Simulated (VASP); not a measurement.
# BaS (Fm-3m) in VASP: single point with r2SCAN

Aim: the single point of BaS with r2SCAN.

Program: VASP 6.6.1. These are calculated values, not measurements. Logs are shortened: lines on timing, memory, paths and dates and some standing lists are left out, and cuts for length are marked.

## (1) The cell of the first run

Symmetry: Fm-3m, No. 225, cubic system. Conventional cell: a = 6.578 Å, b = 6.578 Å, c = 6.578 Å, α = 90.00°, β = 90.00°, γ = 90.00°. Ba (site symmetry m-3m) has 6 S at 3.29 Å within 4.3 Å. S (site symmetry m-3m) has 6 Ba at 3.29 Å within 4.3 Å.

## (2) Single point, r2SCAN (35.58 Å³/atom)

The input, POSCAR:

```
BaS
1.0
    0.0000000000      3.2889402211      3.2889402211
    3.2889402211      0.0000000000      3.2889402211
    3.2889402211      3.2889402211      0.0000000000
Ba S
1 1
Direct
    0.0000000000      0.0000000000      0.0000000000
    0.5000000000      0.5000000000      0.5000000000
```

The input, INCAR.step1:

```
SYSTEM = BaS
ALGO     = Normal         ! electronic algorithm
EDIFF    = 1E-5           ! SCF threshold, eV
ENCUT    = 550            ! plane-wave cutoff, eV
GGA      = PE             ! functional
GGA_COMPAT= .FALSE.      
ISMEAR   = -1             ! smearing method
LASPH    = .TRUE.         ! aspherical terms in the spheres
LCHARG   = .FALSE.        ! write CHGCAR
LREAL    = .FALSE.        ! projectors in reciprocal space
LWAVE    = .TRUE.         ! write WAVECAR
NBANDS   = 15             ! bands
NELM     = 120            ! most SCF steps
PREC     = Accurate       ! precision mode
SIGMA    = 0.02           ! smearing width, eV
```

The input, INCAR.step2:

```
SYSTEM = BaS
ALGO     = Normal         ! electronic algorithm
EDIFF    = 1E-6           ! SCF threshold, eV
ENCUT    = 550            ! plane-wave cutoff, eV
GGA_COMPAT= .FALSE.      
ISIF     = 2              ! what is computed and relaxed
ISMEAR   = -1             ! smearing method
ISTART   = 1            
LASPH    = .TRUE.         ! aspherical terms in the spheres
LCHARG   = .FALSE.        ! write CHGCAR
LMIXTAU  = .TRUE.       
LREAL    = .FALSE.        ! projectors in reciprocal space
LWAVE    = .FALSE.        ! write WAVECAR
METAGGA  = R2SCAN         ! meta-GGA
NBANDS   = 15             ! bands
NELM     = 120            ! most SCF steps
PREC     = Accurate       ! precision mode
SIGMA    = 0.02           ! smearing width, eV
```

The input, KPOINTS:

```
k-points
0
G
  7 7 7
  0 0 0
```

Potentials or basis: VASP PAW PBE potentials, release 64 (Ba_sv, S).

Launch:

```sh
$ cat potpaw_PBE.64/Ba_sv/POTCAR potpaw_PBE.64/S/POTCAR > POTCAR
$ cp INCAR.step1 INCAR
$ mpirun -np 1 vasp_std > vasp.out
$ cp INCAR.step2 INCAR
$ mpirun -np 1 vasp_std > vasp.out
```

OUTCAR:

```text
SYSTEM = BaS
   EDIFF = 1E-6
   ENCUT = 550
   ISIF = 2
   ISMEAR = -1
   ISTART = 1
   LASPH = .TRUE.
   LREAL = .FALSE.
   METAGGA = R2SCAN
   NELM = 120
   PREC = Accurate

 ion  position               nearest neighbor table
   1  0.000  0.000  0.000-   2 3.29   2 3.29   2 3.29   2 3.29   2 3.29   2 3.29
   2  0.500  0.500  0.500-   1 3.29   1 3.29   1 3.29   1 3.29   1 3.29   1 3.29

  LATTYP: Found a face centered cubic cell.
 ALAT       =     6.5778804422

  Lattice vectors:

 A1 = (   0.0000000000,   3.2889402211,   3.2889402211)
 A2 = (   3.2889402211,   0.0000000000,   3.2889402211)
 A3 = (   3.2889402211,   3.2889402211,   0.0000000000)

Analysis of symmetry for initial positions (statically):
=====================================================================
 Subroutine PRICEL returns:
 Original cell was already a primitive cell.

 Routine SETGRP: Setting up the symmetry group for a
 face centered cubic supercell.

 Subroutine GETGRP returns: Found 48 space group operations
 (whereof 48 operations were pure point group operations)
 out of a pool of 48 trial point group operations.

The static configuration has the point symmetry O_h .

Analysis of symmetry for dynamics (positions and initial velocities):
=====================================================================
 Subroutine PRICEL returns:
 Original cell was already a primitive cell.

 Routine SETGRP: Setting up the symmetry group for a
 face centered cubic supercell.

 Subroutine GETGRP returns: Found 48 space group operations
 (whereof 48 operations were pure point group operations)
 out of a pool of 48 trial point group operations.

The dynamic configuration has the point symmetry O_h .

 Subroutine INISYM returns: Found 48 space group operations
 (whereof 48 operations are pure point group operations),
 and found     1 'primitive' translations

----------------------------------------------------------------------------------------

                                     Primitive cell

  volume of cell :      71.1538

  direct lattice vectors                    reciprocal lattice vectors
     0.000000000  3.288940221  3.288940221    -0.152024654  0.152024654  0.152024654
     3.288940221  0.000000000  3.288940221     0.152024654 -0.152024654  0.152024654
     3.288940221  3.288940221  0.000000000     0.152024654  0.152024654 -0.152024654

  length of vectors
     4.651263867  4.651263867  4.651263867     0.263314425  0.263314425  0.263314425

  position of ions in fractional coordinates (direct lattice)
     0.000000000  0.000000000  0.000000000
     0.500000000  0.500000000  0.500000000

  ion indices of the primitive-cell ions
   primitive index   ion index
                 1           1
                 2           2

----------------------------------------------------------------------------------------

 KPOINTS: k-points

Automatic generation of k-mesh.
 Grid dimensions read from file:
 generate k-points for:    7    7    7

 Generating k-lattice:

  Cartesian coordinates                     Fractional coordinates (reciprocal lattice)
    -0.021717808  0.021717808  0.021717808     0.142857143  0.000000000  0.000000000
     0.021717808 -0.021717808  0.021717808     0.000000000  0.142857143  0.000000000
     0.021717808  0.021717808 -0.021717808     0.000000000  0.000000000  0.142857143

  Length of vectors
     0.037616346  0.037616346  0.037616346

  Shift w.r.t. Gamma in fractional coordinates (k-lattice)
     0.000000000  0.000000000  0.000000000

 Subroutine IBZKPT returns following result:
 ===========================================

 Found     20 irreducible k-points:

 Following reciprocal coordinates:
            Coordinates               Weight
  0.000000  0.000000  0.000000      1.000000
  0.142857  0.000000  0.000000      8.000000
  0.285714  0.000000  0.000000      8.000000
  0.428571  0.000000  0.000000      8.000000
  0.142857  0.142857  0.000000      6.000000
  0.285714  0.142857  0.000000     24.000000
[... 12 lines left out ...]
 -0.428571  0.428571  0.142857     24.000000
 -0.285714  0.428571  0.142857     24.000000
   k-points           NKPTS =     20   k-points in BZ     NKDIM =     20   number of bands    NBANDS=     15
   number of dos      NEDOS =    301   number of ions     NIONS =      2
   total plane-waves  NPLWV =  46656
   dimension x,y,z NGX =    36 NGY =   36 NGZ =   36
   dimension x,y,z NGXF=    72 NGYF=   72 NGZF=   72
   ions per type =               1   1
   NGX,Y,Z   is equivalent  to a cutoff of  12.87, 12.87, 12.87 a.u.
   NGXF,Y,Z  is equivalent  to a cutoff of  25.73, 25.73, 25.73 a.u.
 SYSTEM =  BaS
   PREC   = accura    normal or accurate (medium, high low for compatibility)
   ISTART =      1    job   : 0-new  1-cont  2-samecut
   ICHARG =      0    charge: 1-file 2-atom 10-const
   ISPIN  =      1    spin polarized calculation?
   LNONCOLLINEAR =      F non collinear calculations
   LSORBIT =      F    spin-orbit coupling
   LASPH  =      T    aspherical Exc in radial PAW
   ENCUT  =  550.0 eV  40.42 Ry    6.36 a.u.   8.89  8.89  8.89*2*pi/ulx,y,z
   NELM   =    120;   NELMIN=  2; NELMDL=  0     # of ELM steps
   EDIFF  = 0.1E-05   stopping-criterion for ELM
   LREAL  =      F    real-space projection
   EDIFFG = 0.1E-04   stopping-criterion for IOM
   NSW    =      0    number of steps for IOM
   IBRION =     -1    ionic relax: 0-MD 1-quasi-New 2-CG
   NFREE  =      0    steps in history (QN), initial steepest desc. (CG)
   ISIF   =      2    stress and relaxation
   ISYM   =      2    0-nonsym 1-usesym 2-fastsym
   POTIM  = 0.5000    time-step for ionic-motion
   TEBEG  =    0.0;   TEEND  =   0.0 temperature during run
   PSTRESS=    0.0 pullay stress
   NELECT =      16.0000    total number of electrons
   NUPDOWN=      -1.0000    fix difference up-down
   EMIN   =  10.00;   EMAX   =-10.00  energy-range for DOS
   EFERMI =   0.00;   METHOD = LEGACY
   ISMEAR =    -1;   SIGMA  =   0.02  broadening in eV -4-tet -1-fermi 0-gaus
   EFERMI_NEDOS =   21; number of points for ismear=-14 and -15
   IALGO  =     38    algorithm
   IMIX   =      4    mixing-type and parameters
     AMIX     =   0.40;   BMIX     =  1.00
     AMIX_MAG =   1.60;   BMIX_MAG =  1.00
  volume/ion in A,a.u.               =      35.58       240.08
  Fermi-wavevector in a.u.,A,eV,Ry     =   0.995517  1.881255 13.484120  0.991055
  Thomas-Fermi vector in A             =   2.127543
   LORBIT       =      0    0 simple, 1 ext, 2 COOP (PROOUT), +10 PAW based schemes
   METAGGA = R2SCAN    functional components
   LHFCALC =     F    Hartree Fock is set to
   AEXX    =    0.0000 exact exchange contribution
   IVDW    =     0    specifies the selected vdW correction
   LEPSILON=     F    determine dielectric tensor
   LRPA    =     F    only Hartree local field effects (RPA)
 non-spin polarized calculation
  energy-cutoff  :      550.00
  volume of cell :       71.15
 maximum number of plane-waves:      2106
   NGX = 17   NGY = 17   NGZ = 17

 number of electron      15.9999998 magnetization

 Free energy of the ion-electron system (eV)
  ---------------------------------------------------
  ext. energy  EPLUGINS =         0.00000000
  ---------------------------------------------------
  free energy    TOTEN  =       -39.17748084 eV

  energy without entropy =      -39.17748084  energy(sigma->0) =      -39.17748084

 E-fermi :   1.1859     XC(G=0):  -8.6960

 val. band max:        0.7870216615   @ k =   0.0000   0.0000   0.0000
 cond. band min:       3.4341840627   @ k =   0.4286   0.4286   0.0000
 fundamental gap:      2.6471624012
 Fermi energy:         1.1858970541

 k-point     1 :       0.0000    0.0000    0.0000
  band No.  band energies     occupation
      1     -26.3258      2.00000
      2     -10.9651      2.00000
      3     -10.9651      2.00000
      4     -10.9651      2.00000
      5      -9.8793      2.00000
      6       0.7870      2.00000
      7       0.7870      2.00000
      8       0.7870      2.00000
      9       4.5653      0.00000
     10       5.0646      0.00000
     11       5.0646      0.00000
     12       5.0646      0.00000
     13       6.0157      0.00000
     14       6.0157      0.00000
     15       9.7954      0.00000

 k-point     2 :       0.1429    0.0000    0.0000
  band No.  band energies     occupation
      1     -26.3202      2.00000
      2     -11.2050      2.00000
      3     -10.9704      2.00000
      4     -10.9704      2.00000
      5      -9.6211      2.00000
      6       0.3410      2.00000
      7       0.5709      2.00000
      8       0.5709      2.00000
      9       5.0193      0.00000
     10       5.3016      0.00000
     11       5.3473      0.00000
     12       5.3473      0.00000
     13       6.5313      0.00000
     14       6.5313      0.00000
     15      10.5439      0.00000

 k-point     3 :       0.2857    0.0000    0.0000
  band No.  band energies     occupation
      1     -26.3076      2.00000
      2     -11.5676      2.00000
      3     -10.9823      2.00000
      4     -10.9823      2.00000
      5      -9.2153      2.00000
      6      -0.4067      2.00000
      7       0.1686      2.00000
      8       0.1686      2.00000
      9       5.3471      0.00000
     10       6.1215      0.00000
     11       6.1215      0.00000
     12       6.5467      0.00000
     13       7.7965      0.00000
     14       7.7965      0.00000
     15      11.4071      0.00000
[... 271 lines left out ...]
 k-point    19 :      -0.4286    0.4286    0.1429
  band No.  band energies     occupation
      1     -26.2885      2.00000
      2     -11.3889      2.00000
      3     -11.1527      2.00000
      4     -11.1361      2.00000
      5      -9.4921      2.00000
      6      -0.0265      2.00000
      7       0.1780      2.00000
      8       0.4278      2.00000
      9       4.1883      0.00000
     10       6.8272      0.00000
     11       7.2057      0.00000
     12       8.0713      0.00000
     13       8.2240      0.00000
     14       9.0721      0.00000
     15      10.2479      0.00000

 k-point    20 :      -0.2857    0.4286    0.1429
  band No.  band energies     occupation
      1     -26.2876      2.00000
      2     -11.4139      2.00000
      3     -11.2239      2.00000
      4     -11.1171      2.00000
      5      -9.3763      2.00000
      6      -0.2231      2.00000
      7       0.2164      2.00000
      8       0.2329      2.00000
      9       5.0662      0.00000
     10       5.9233      0.00000
     11       7.3779      0.00000
     12       8.1235      0.00000
     13       8.1320      0.00000
     14      10.0093      0.00000
     15      10.9942      0.00000

------------------------ aborting loop because EDIFF is reached ----------------------------------------

  FORCE on cell =-STRESS in cart. coord.  units (eV):
  Direction    XX          YY          ZZ          XY          YZ          ZX
  --------------------------------------------------------------------------------------
  -------------------------------------------------------------------------------------
  Total       -1.0025171     -1.0025171     -1.0025171      0.0000000     -0.0000000     -0.0000000
  in kB      -22.5737882    -22.5737882    -22.5737882      0.0000000     -0.0000000     -0.0000000
  external PRESSURE =     -22.5737882 kB  Pullay stress =       0.0000000 kB

 VOLUME and BASIS-vectors are now :
 -----------------------------------------------------------------------------
  energy-cutoff  :      550.00
  volume of cell :       71.15
      direct lattice vectors                 reciprocal lattice vectors
     0.000000000  3.288940221  3.288940221    -0.152024654  0.152024654  0.152024654
     3.288940221  0.000000000  3.288940221     0.152024654 -0.152024654  0.152024654
     3.288940221  3.288940221  0.000000000     0.152024654  0.152024654 -0.152024654

 POSITION                                       TOTAL-FORCE (eV/Angst)
 -----------------------------------------------------------------------------------
      0.00000      0.00000      0.00000         0.000000      0.000000     -0.000000
      3.28894      3.28894      3.28894        -0.000000     -0.000000      0.000000
 -----------------------------------------------------------------------------------
    total drift:                                0.000000      0.000000      0.000000

  FREE ENERGIE OF THE ION-ELECTRON SYSTEM (eV)
  ---------------------------------------------------
  free  energy   TOTEN  =       -39.1774808366 eV

  energy  without entropy=      -39.1774808366  energy(sigma->0) =      -39.17748084
```

Wall time 3.1 min (1 thread of Intel Xeon 8259CL, shared host); peak memory 0.22 GiB.

What came out:

| Property | Result |
| --- | --- |
| Free energy | -39.1775 eV |
| Pressure | -2.3 GPa |
| Band gap on the k mesh | 2.65 eV (least direct gap 2.83 eV) |

Caveat: the PAW data sets were made with another functional, which shifts forces and pressure a little; spin-orbit coupling is left out, which moves the levels of the heavy elements; an odd mesh through Γ misses points on the zone boundary, where band edges can lie.
